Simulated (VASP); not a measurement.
The system is Hf4H3.

```
Hf H
1.0
     4.60000    0.00000    0.00000
     0.00000    4.60000    0.00000
     0.00000    0.00000    4.60000
Hf H
4 3
Direct
  0.00000 0.00000 0.00000
  0.50000 0.00000 0.50000
  0.50000 0.50000 0.00000
  0.00000 0.50000 0.50000
  0.50000 0.00000 0.00000
  0.00000 0.50000 0.00000
  0.00000 0.00000 0.50000
```

This cell differs from its parent crystal: atoms taken out.

```yaml
Program: VASP 6.6.1
Task: relaxation of cell and atoms
Functional: PBE
Potentials_or_basis: VASP PAW PBE potentials, release 64 (Hf_pv, H)
Cutoff: 500 eV
k_mesh: 4 × 4 × 4
Occupations: gaussian, width 0.2 eV
Spin: no spin polarisation
```

At the start: pressure -5.3 GPa; volume 13.91 Å³/atom.

Task: Where does the relaxation end?

Result: Over 3 steps the energy falls by 10.3 meV/atom and the volume is 13.31 Å³/atom (-4.3 %); space group Pm-3m (No. 221, to 0.1 Å) before and after.

The path:
| step | energy change (eV) | largest force (eV/Å) | pressure (GPa) | volume (Å³) |
| --- | --- | --- | --- | --- |
| 1 | 0.0000 | 0.0000 | -5.33 | 97.34 |
| 2 | -0.0497 | 0.0000 | 3.29 | 90.96 |
| 3 | -0.0719 | 0.0000 | 0.00 | 93.16 |

Final structure:
```
CELL_PARAMETERS angstrom
4.53332 0.00000 0.00000
0.00000 4.53332 0.00000
0.00000 0.00000 4.53332
ATOMIC_POSITIONS crystal
Hf 0.00000 0.00000 0.00000
Hf 0.50000 0.00000 0.50000
Hf 0.50000 0.50000 0.00000
Hf 0.00000 0.50000 0.50000
H 0.50000 0.00000 0.00000
H 0.00000 0.50000 0.00000
H 0.00000 0.00000 0.50000
```

Caveat: the cell differs from its parent crystal (atoms taken out); an odd number of electrons without spin polarisation forces a metal; a magnetic or distorted state may lie lower.

Run time: the PBE cell relaxation behind this (7 atoms in its input) took 2.2 min of wall time on one MPI rank of Intel Xeon 8481C. Launch command: `mpirun -np 1 vasp_std > vasp.out`. The host was shared with other jobs, which can slow a run.
